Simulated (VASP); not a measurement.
Input of a VASP 6.6.1 run:

The input INCAR:

```
ALGO     = Normal         # electronic algorithm
EDIFF    = 1E-7           # SCF threshold, eV
ENCUT    = 520            # plane-wave cutoff, eV
GGA      = PE             # functional
ISIF     = 2              # what is computed and relaxed
ISMEAR   = 0              # smearing method
LASPH    = True           # aspherical terms in the spheres
LCHARG   = False          # write CHGCAR
LREAL    = False          # projectors in reciprocal space
LWAVE    = False          # write WAVECAR
NBANDS   = 24             # bands
NELM     = 80             # most SCF steps
PREC     = Accurate       # precision mode
SIGMA    = 0.05           # smearing width, eV
```

File KPOINTS:

```
k-points
0
Gamma
  14 14 14
```

Contents of POSCAR:

```
CoPtO2
1.0
    1.4503069367      0.8373351003      6.0106781757
   -1.4503069367      0.8373351003      6.0106781757
    0.0000000000     -1.6746702006      6.0106781757
Co Pt O
1 1 2
Direct
    0.5000000000      0.5000000000      0.5000000000
    0.0000000000      0.0000000000      0.0000000000
    0.8873156779      0.8873156779      0.8873156779
    0.1126843221      0.1126843221      0.1126843221
```

Potentials or basis: VASP PAW PBE potentials, release 64 (Co, Pt, O).

The run is started by

```sh
$ cat potpaw_PBE.64/Co/POTCAR potpaw_PBE.64/Pt/POTCAR potpaw_PBE.64/O/POTCAR > POTCAR
$ mpirun -np 1 vasp_std > vasp.out
```

Task: What does it give for the band gap on the k mesh?

Result: Zero (an odd number of electrons rules out a gap without spin polarisation).

Task: Estimate the largest force.

Result: 0.022 eV/Å.

Task: Estimate the pressure.

Result: -8.0 GPa.

Stress tensor (GPa, compression positive):
```
-8.05  0.00  0.00
 0.00 -8.05  0.00
 0.00  0.00 -7.82
```

Caveat: the cell stands under tension; spin-orbit coupling is left out, which moves the levels of the heavy elements; an odd number of electrons without spin polarisation forces a metal; a magnetic or distorted state may lie lower; the run has no spin polarisation; semilocal functionals often make such compounds metallic where correlation or magnetic order opens a gap, which also shifts bond lengths. Spin polarisation is off, so any magnetic state and its effect on volume and gap are missing.

Cost: the PBE single point behind this (4 atoms in its input) took 9.9 min (wall time) on one MPI rank of Intel Xeon 6975P-C (Granite Rapids). The host was shared with other jobs.
